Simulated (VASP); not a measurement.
A run of VASP 6.6.1 is set up as follows.

Contents of INCAR:

```
SYSTEM = AlAs
ALGO = Normal ; DIPOL = 0.5 0.5 0.500
EDIFF = 1E-6 ; ENCUT = 400
GGA = PE ; GGA_COMPAT = .False.
IDIPOL = 3 ; ISIF = 2
ISMEAR = 0 ; IVDW = 12
LASPH = .True. ; LCHARG = .False.
LDIPOL = .True. ; LREAL = .False.
LWAVE = .False. ; NBANDS = 11
NELM = 120 ; NELMDL = -8
PREC = Accurate ; SIGMA = 0.02
```

File KPOINTS:

```
k-points
0
Gamma
  9 9 1
  0 0 0
```

POSCAR

```
AlAs
1.0
    4.2030000000      0.0000000000      0.0000000000
   -2.1015000000      3.6399047721      0.0000000000
    0.0000000000      0.0000000000     28.0000000000
Al As
1 1
Direct
    0.3333333333      0.6666666667      0.5178571429
    0.6666666667      0.3333333333      0.4821428571
```

Potentials or basis: VASP PAW PBE potentials, release 64 (Al, As).

The run is started by

```bash
$ cat potpaw_PBE.64/Al/POTCAR potpaw_PBE.64/As/POTCAR > POTCAR
$ mpirun -np 1 vasp_std > vasp.out
```

Task: What does it give for the dispersion energy per atom?

Result: -0.119 eV.

Task: What does it give for the largest force?

Result: 1.893 eV/Å.

Task: Predict the band gap on the k mesh.

Result: 0.95 eV (least direct gap 1.24 eV).

Forces in eV/Å, atoms in the order of the input:
```
Al   0.000  0.000 -1.893
As   0.000  0.000  1.893
```

Run time: the PBE+D3(BJ) single point behind this (2 atoms in its input) needed 82 s of wall time on one MPI rank of Intel Xeon (Emerald Rapids). The host was shared with other jobs, which can slow a run.
